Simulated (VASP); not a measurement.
Write the native input for VASP 6.6.1 that does the following.

```
Task                   : single point
Functional             : PBE
Potentials or basis    : VASP PAW PBE potentials, release 64 (Mg, Cd, O)
Cutoff                 : 600 eV
k mesh                 : 4 × 4 × 2
Occupations            : gaussian, width 0.15 eV
Spin                   : no spin polarisation
Dipole correction      : no
Further INCAR settings : ALGO = Normal; EDIFF = 1e-06; NBANDS = 31
```

The structure of MgCd2O3 lies in POSCAR:

```
MgCd2O3
1.0
    3.7164842231      0.0000000000      0.0000000000
   -1.8582421116      3.2185697500      0.0000000000
    0.0000000000      0.0000000000      9.5919211212
Mg Cd O
1 2 3
Direct
    0.0000000000      0.0000000000      0.5000000000
    0.0000000000      0.0000000000      0.7785393179
    0.0000000000      0.0000000000      0.2214606821
    0.3333333333      0.6666666667      0.0000000000
    0.6666666667      0.3333333333      0.0000000000
    0.0000000000      0.0000000000      0.0000000000
```

The cell was generated, and may not be a known phase.

These files were run (other wordings do the same):

INCAR

```
SYSTEM = MgCd2O3
  PREC = Accurate
  ENCUT = 600
  EDIFF = 1E-6
  ISMEAR = 0
  SIGMA = 0.15
  LREAL = .FALSE.
  LASPH = .TRUE.
  NELM = 120
  ALGO = Normal
  ISIF = 2
  LWAVE = .FALSE.
  LCHARG = .FALSE.
  GGA = PE
  NBANDS = 31
  GGA_COMPAT = .FALSE.
```

KPOINTS

```
Automatic mesh
0
G
  4 4 2
  0 0 0
```

Potentials or basis: VASP PAW PBE potentials, release 64 (Mg, Cd, O).

Launch:

```bash
$ cat potpaw_PBE.64/Mg/POTCAR potpaw_PBE.64/Cd/POTCAR potpaw_PBE.64/O/POTCAR > POTCAR
$ mpirun -np 1 vasp_std > vasp.out
```

It gave:

The pressure is 0.2 GPa. The largest force is 0.199 eV/Å and the band gap on the k mesh is zero (bands 22 and 23 overlap by 0.46 eV).

Caveat: the k points lie up to 0.49 Å⁻¹ apart; semilocal functionals underestimate gaps, and a narrow one can read as zero.

It took 41 s on 1 thread of Intel Xeon 8481C, with other jobs on the host, peak memory 0.26 GiB.
